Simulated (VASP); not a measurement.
Cd2SO:

```
Cd S O
1.0
     3.79000    0.00000    0.00000
    -1.89500    3.28224    0.00000
     0.00000    0.00000    6.19000
Cd S O
2 1 1
Direct
  0.00000 0.00000 0.52000
  0.66667 0.33333 0.00000
  0.66667 0.33333 0.40000
  0.00000 0.00000 0.88000
```

```yaml
Program: VASP 6.6.1
Task: relaxation of cell and atoms
Functional: PBE
Potentials_or_basis: VASP PAW PBE potentials, release 64 (Cd, S, O)
Cutoff: 600 eV
k_mesh: 4 × 4 × 3
Occupations: gaussian, width 0.15 eV
Spin: no spin polarisation
```

At the start: pressure 11.1 GPa; volume 19.25 Å³/atom.

Question: Where does the relaxation end?

Answer: Over 8 steps the energy falls by 147.0 meV/atom and the volume is 21.33 Å³/atom (+10.8 %); space group P3m1 (No. 156, to 0.1 Å) before and after.

The path:
```tsv
step	energy change (eV)	largest force (eV/Å)	pressure (GPa)	volume (Å³)
1	0.0000	1.8979	11.13	77.00
2	-0.4238	0.5683	-3.91	92.84
3	-0.4774	0.7036	-1.07	88.17
4	-0.5341	0.4674	-0.66	87.20
5	-0.5782	0.3283	0.33	85.34
6	-0.5858	0.1500	-0.26	85.64
7	-0.5870	0.1129	-0.12	85.56
8	-0.5881	0.0698	0.05	85.32
```

Final structure:
```cif
data_structure
_symmetry_space_group_name_H-M 'P 1'
_symmetry_Int_Tables_number 1
_cell_length_a 3.9229
_cell_length_b 3.9229
_cell_length_c 6.4018
_cell_angle_alpha 90.000
_cell_angle_beta 90.000
_cell_angle_gamma 120.000
_cell_volume 85.32
loop_
_atom_site_label
_atom_site_type_symbol
_atom_site_fract_x
_atom_site_fract_y
_atom_site_fract_z
_atom_site_occupancy
Cd1 Cd 0.00000 0.00000 0.54697 1
Cd2 Cd 0.66667 0.33333 0.97812 1
S1 S 0.66667 0.33333 0.38160 1
O1 O 0.00000 0.00000 0.89331 1
```

Caveat: the k points lie up to 0.46 Å⁻¹ apart in the final cell; the relaxation stopped at a loose force limit of 0.08 eV/Å, so its end isn't a converged minimum.

Timing: the PBE cell relaxation behind this (4 atoms in its input) took 3 min of wall time on one MPI rank of Intel Xeon 8481C. Command: `mpirun -np 1 vasp_std > vasp.out`. The host was shared with other jobs.
